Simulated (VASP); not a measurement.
# HfN (l.f) (Fm-3m) in VASP: single point with LDA

Aim: the single point of HfN (l.f) with LDA.

All numbers are computed with VASP 6.6.1; they aren't measurements. Logs are shortened: lines on timing, memory, paths and dates and some standing lists are left out, and cuts for length are marked.

### Step 1. The cell of the first run

Symmetry: Fm-3m, No. 225, cubic system. Conventional cell: a = 4.468 Å, b = 4.468 Å, c = 4.468 Å, α = 90.00°, β = 90.00°, γ = 90.00°. Within 3.0 Å of Hf (site symmetry m-3m) lie 6 N at 2.23 Å. Within 3.0 Å of N (site symmetry m-3m) lie 6 Hf at 2.23 Å.

### Step 2. Single point, LDA

File INCAR:

```
  ALGO = Normal
  EDIFF = 1E-6
  ENCUT = 600
  GGA_COMPAT = False
  ISIF = 2
  ISMEAR = 0
  LASPH = True
  LCHARG = False
  LREAL = False
  LWAVE = False
  NBANDS = 14
  NELM = 120
  PREC = Accurate
  SIGMA = 0.1
```

File KPOINTS:

```
k-points
0
Gamma
  16 16 16
```

File POSCAR:

```
HfN
1.0
    0.0000000000      2.2341142262      2.2341142262
    2.2341142262      0.0000000000      2.2341142262
    2.2341142262      2.2341142262      0.0000000000
Hf N
1 1
Direct
    0.0000000000      0.0000000000      0.0000000000
    0.5000000000      0.5000000000      0.5000000000
```

Potentials or basis: VASP PAW LDA potentials, release 64 (Hf_pv, N).

On the command line:

```
> cat potpaw_LDA.64/Hf_pv/POTCAR potpaw_LDA.64/N/POTCAR > POTCAR
> mpirun -np 1 vasp_std > vasp.out
```

OUTCAR:

```text
EDIFF = 1E-6
   ENCUT = 600
   ISIF = 2
   ISMEAR = 0
   LASPH = True
   LREAL = False
   NELM = 120
   PREC = Accurate

 ion  position               nearest neighbor table
   1  0.000  0.000  0.000-   2 2.23   2 2.23   2 2.23   2 2.23   2 2.23   2 2.23
   2  0.500  0.500  0.500-   1 2.23   1 2.23   1 2.23   1 2.23   1 2.23   1 2.23

  LATTYP: Found a face centered cubic cell.
 ALAT       =     4.4682284524

  Lattice vectors:

 A1 = (   0.0000000000,   2.2341142262,   2.2341142262)
 A2 = (   2.2341142262,   0.0000000000,   2.2341142262)
 A3 = (   2.2341142262,   2.2341142262,   0.0000000000)

Analysis of symmetry for initial positions (statically):
=====================================================================
 Subroutine PRICEL returns:
 Original cell was already a primitive cell.

 Routine SETGRP: Setting up the symmetry group for a
 face centered cubic supercell.

 Subroutine GETGRP returns: Found 48 space group operations
 (whereof 48 operations were pure point group operations)
 out of a pool of 48 trial point group operations.

The static configuration has the point symmetry O_h .

Analysis of symmetry for dynamics (positions and initial velocities):
=====================================================================
 Subroutine PRICEL returns:
 Original cell was already a primitive cell.

 Routine SETGRP: Setting up the symmetry group for a
 face centered cubic supercell.

 Subroutine GETGRP returns: Found 48 space group operations
 (whereof 48 operations were pure point group operations)
 out of a pool of 48 trial point group operations.

The dynamic configuration has the point symmetry O_h .

 Subroutine INISYM returns: Found 48 space group operations
 (whereof 48 operations are pure point group operations),
 and found     1 'primitive' translations

----------------------------------------------------------------------------------------

                                     Primitive cell

  volume of cell :      22.3021

  direct lattice vectors                    reciprocal lattice vectors
     0.000000000  2.234114226  2.234114226    -0.223802344  0.223802344  0.223802344
     2.234114226  0.000000000  2.234114226     0.223802344 -0.223802344  0.223802344
     2.234114226  2.234114226  0.000000000     0.223802344  0.223802344 -0.223802344

  length of vectors
     3.159514639  3.159514639  3.159514639     0.387637030  0.387637030  0.387637030

  position of ions in fractional coordinates (direct lattice)
     0.000000000  0.000000000  0.000000000
     0.500000000  0.500000000  0.500000000

  ion indices of the primitive-cell ions
   primitive index   ion index
                 1           1
                 2           2

----------------------------------------------------------------------------------------

 KPOINTS: k-points

Automatic generation of k-mesh.
 Grid dimensions read from file:
 generate k-points for:   16   16   16

 Generating k-lattice:

  Cartesian coordinates                     Fractional coordinates (reciprocal lattice)
    -0.013987646  0.013987646  0.013987646     0.062500000  0.000000000  0.000000000
     0.013987646 -0.013987646  0.013987646     0.000000000  0.062500000  0.000000000
     0.013987646  0.013987646 -0.013987646     0.000000000  0.000000000  0.062500000

  Length of vectors
     0.024227314  0.024227314  0.024227314

  Shift w.r.t. Gamma in fractional coordinates (k-lattice)
     0.000000000  0.000000000  0.000000000

 Subroutine IBZKPT returns following result:
 ===========================================

 Found    145 irreducible k-points:

 Following reciprocal coordinates:
            Coordinates               Weight
  0.000000  0.000000  0.000000      1.000000
  0.062500  0.000000  0.000000      8.000000
  0.125000  0.000000  0.000000      8.000000
  0.187500  0.000000  0.000000      8.000000
  0.250000  0.000000  0.000000      8.000000
  0.312500  0.000000  0.000000      8.000000
[... 16 lines left out ...]
 -0.125000  0.062500  0.000000     24.000000
 -0.062500  0.062500  0.000000     12.000000
 [... further k-points ...]
   k-points           NKPTS =    145   k-points in BZ     NKDIM =    145   number of bands    NBANDS=     14
   number of dos      NEDOS =    301   number of ions     NIONS =      2
   total plane-waves  NPLWV =  21952
   dimension x,y,z NGX =    28 NGY =   28 NGZ =   28
   dimension x,y,z NGXF=    56 NGYF=   56 NGZF=   56
   ions per type =               1   1
   NGX,Y,Z   is equivalent  to a cutoff of  14.73, 14.73, 14.73 a.u.
   NGXF,Y,Z  is equivalent  to a cutoff of  29.47, 29.47, 29.47 a.u.
 SYSTEM =  unknown system
   PREC   = accura    normal or accurate (medium, high low for compatibility)
   ISTART =      0    job   : 0-new  1-cont  2-samecut
   ICHARG =      2    charge: 1-file 2-atom 10-const
   ISPIN  =      1    spin polarized calculation?
   LNONCOLLINEAR =      F non collinear calculations
   LSORBIT =      F    spin-orbit coupling
   LASPH  =      T    aspherical Exc in radial PAW
   ENCUT  =  600.0 eV  44.10 Ry    6.64 a.u.   6.31  6.31  6.31*2*pi/ulx,y,z
   NELM   =    120;   NELMIN=  2; NELMDL= -5     # of ELM steps
   EDIFF  = 0.1E-05   stopping-criterion for ELM
   LREAL  =      F    real-space projection
   EDIFFG = 0.1E-04   stopping-criterion for IOM
   NSW    =      0    number of steps for IOM
   IBRION =     -1    ionic relax: 0-MD 1-quasi-New 2-CG
   NFREE  =      0    steps in history (QN), initial steepest desc. (CG)
   ISIF   =      2    stress and relaxation
   ISYM   =      2    0-nonsym 1-usesym 2-fastsym
   POTIM  = 0.5000    time-step for ionic-motion
   TEBEG  =    0.0;   TEEND  =   0.0 temperature during run
   PSTRESS=    0.0 pullay stress
   NELECT =      15.0000    total number of electrons
   NUPDOWN=      -1.0000    fix difference up-down
   EMIN   =  10.00;   EMAX   =-10.00  energy-range for DOS
   EFERMI =   0.00;   METHOD = LEGACY
   ISMEAR =     0;   SIGMA  =   0.10  broadening in eV -4-tet -1-fermi 0-gaus
   EFERMI_NEDOS =   21; number of points for ismear=-14 and -15
   IALGO  =     38    algorithm
   IMIX   =      4    mixing-type and parameters
     AMIX     =   0.40;   BMIX     =  1.00
     AMIX_MAG =   1.60;   BMIX_MAG =  1.00
  volume/ion in A,a.u.               =      11.15        75.25
  Fermi-wavevector in a.u.,A,eV,Ry     =   1.434355  2.710537 27.992262  2.057373
  Thomas-Fermi vector in A             =   2.553772
   LORBIT       =      0    0 simple, 1 ext, 2 COOP (PROOUT), +10 PAW based schemes
   GGA     = CA    functional components
   LHFCALC =     F    Hartree Fock is set to
   AEXX    =    0.0000 exact exchange contribution
   IVDW    =     0    specifies the selected vdW correction
   LEPSILON=     F    determine dielectric tensor
   LRPA    =     F    only Hartree local field effects (RPA)
 non-spin polarized calculation
 Gauss-broadening in eV      SIGMA  =   0.10
  energy-cutoff  :      600.00
  volume of cell :       22.30
 maximum number of plane-waves:       757
 NGX is ok and might be reduce to    28
   NGX = 13   NGY = 13   NGZ = 13

 number of electron      15.0000001 magnetization

 Free energy of the ion-electron system (eV)
  ---------------------------------------------------
  ext. energy  EPLUGINS =         0.00000000
  ---------------------------------------------------
  free energy    TOTEN  =       -23.87274632 eV

  energy without entropy =      -23.86968162  energy(sigma->0) =      -23.87121397

 E-fermi :   8.4923     XC(G=0): -13.1518

 val. band max:        8.4909109609   @ k =  -0.1250   0.0625   0.0000
 cond. band min:       8.5037679339   @ k =   0.3750   0.1250   0.0000
 fundamental gap:      0.0128569730
 Fermi energy:         8.4922855037

 k-point     1 :       0.0000    0.0000    0.0000
  band No.  band energies     occupation
      1     -22.3081      2.00000
      2     -22.3081      2.00000
      3     -22.3081      2.00000
      4      -8.9285      2.00000
      5       5.5127      2.00000
      6       5.5127      2.00000
      7       5.5127      2.00000
      8       8.0878      2.00000
      9       8.0878      2.00000
     10       8.0878      2.00000
     11      10.4880      0.00000
     12      10.4880      0.00000
     13      10.8158      0.00000
     14      18.2275      0.00000

 k-point     2 :       0.0625    0.0000    0.0000
  band No.  band energies     occupation
      1     -22.3553      2.00000
      2     -22.3118      2.00000
      3     -22.3118      2.00000
      4      -8.8287      2.00000
      5       5.1006      2.00000
      6       5.2577      2.00000
      7       5.2577      2.00000
      8       8.2173      1.99990
      9       8.2301      1.99979
     10       8.2301      1.99979
     11      10.8144      0.00000
     12      10.8144      0.00000
     13      11.0946      0.00000
     14      18.5466      0.00000

 k-point     3 :       0.1250    0.0000    0.0000
  band No.  band energies     occupation
      1     -22.4870      2.00000
      2     -22.3226      2.00000
      3     -22.3226      2.00000
      4      -8.5423      2.00000
      5       4.1755      2.00000
      6       4.6741      2.00000
      7       4.6741      2.00000
      8       8.4457      1.49032
      9       8.6006      0.12543
     10       8.6006      0.12543
     11      11.6574      0.00000
     12      11.6574      0.00000
     13      11.8105      0.00000
     14      19.4358      0.00000
[... 324 lines left out ...]
 k-point    23 :      -0.1250    0.0625    0.0000
  band No.  band energies     occupation
      1     -22.5631      2.00000
      2     -22.3625      2.00000
      3     -22.3163      2.00000
      4      -8.3389      2.00000
      5       3.5601      2.00000
      6       4.1755      2.00000
      7       4.6507      2.00000
      8       8.4909      1.01551
      9       8.5703      0.26972
     10       9.3413      0.00000
     11      11.2127      0.00000
     12      12.6228      0.00000
     13      12.6704      0.00000
     14      19.9974      0.00000

 k-point    24 :      -0.0625    0.0625    0.0000
  band No.  band energies     occupation
      1     -22.4205      2.00000
      2     -22.3359      2.00000
      3     -22.3099      2.00000
      4      -8.6688      2.00000
      5       4.4739      2.00000
      6       4.7981      2.00000
      7       5.1367      2.00000
      8       8.2684      1.99845
      9       8.2789      1.99745
     10       8.7410      0.00044
     11      10.7419      0.00000
     12      11.5911      0.00000
     13      11.6985      0.00000
     14      19.0531      0.00000

 [... further k-points ...]
[... 5 lines left out ...]
  --------------------------------------------------------------------------------------
  -------------------------------------------------------------------------------------
  Total       -0.1836472     -0.1836472     -0.1836472      0.0000000      0.0000000     -0.0000000
  in kB      -13.1931608    -13.1931608    -13.1931608      0.0000000      0.0000000     -0.0000000
  external PRESSURE =     -13.1931608 kB  Pullay stress =       0.0000000 kB

 VOLUME and BASIS-vectors are now :
 -----------------------------------------------------------------------------
  energy-cutoff  :      600.00
  volume of cell :       22.30
      direct lattice vectors                 reciprocal lattice vectors
     0.000000000  2.234114226  2.234114226    -0.223802344  0.223802344  0.223802344
     2.234114226  0.000000000  2.234114226     0.223802344 -0.223802344  0.223802344
     2.234114226  2.234114226  0.000000000     0.223802344  0.223802344 -0.223802344

 POSITION                                       TOTAL-FORCE (eV/Angst)
 -----------------------------------------------------------------------------------
      0.00000      0.00000      0.00000        -0.000000      0.000000     -0.000000
      2.23411      2.23411      2.23411         0.000000     -0.000000      0.000000
 -----------------------------------------------------------------------------------
    total drift:                                0.000000      0.000000      0.000000

  FREE ENERGIE OF THE ION-ELECTRON SYSTEM (eV)
  ---------------------------------------------------
  free  energy   TOTEN  =       -23.8727463181 eV

  energy  without entropy=      -23.8696816166  energy(sigma->0) =      -23.87121397
```

Wall time 66 s (1 thread of Intel Xeon Platinum 8375C at 2.90GHz (Ice Lake), shared host); peak memory 0.19 GiB.

Results:

```yaml
Free_energy: -23.8727 eV
Pressure: -1.3 GPa
```

Levels at points of the mesh, in eV from the Fermi level:
```tsv
k point	band 4	band 5	band 6	band 7	band 8	band 9	band 10	band 11	band 12	band 13
(0.00, 0.00, 0.00)	-17.42	-2.98	-2.98	-2.98	-0.40	-0.40	-0.40	2.00	2.00	2.32
(0.50, 0.00, 0.00)	-14.41	-9.02	-6.32	-6.32	3.44	3.84	3.84	4.74	9.23	9.23
(0.50, 0.50, 0.00)	-16.30	-5.27	-3.97	-3.61	-3.61	4.23	5.76	5.76	6.08	8.40
```

Caveat: spin-orbit coupling is left out, which moves the levels of the heavy elements.
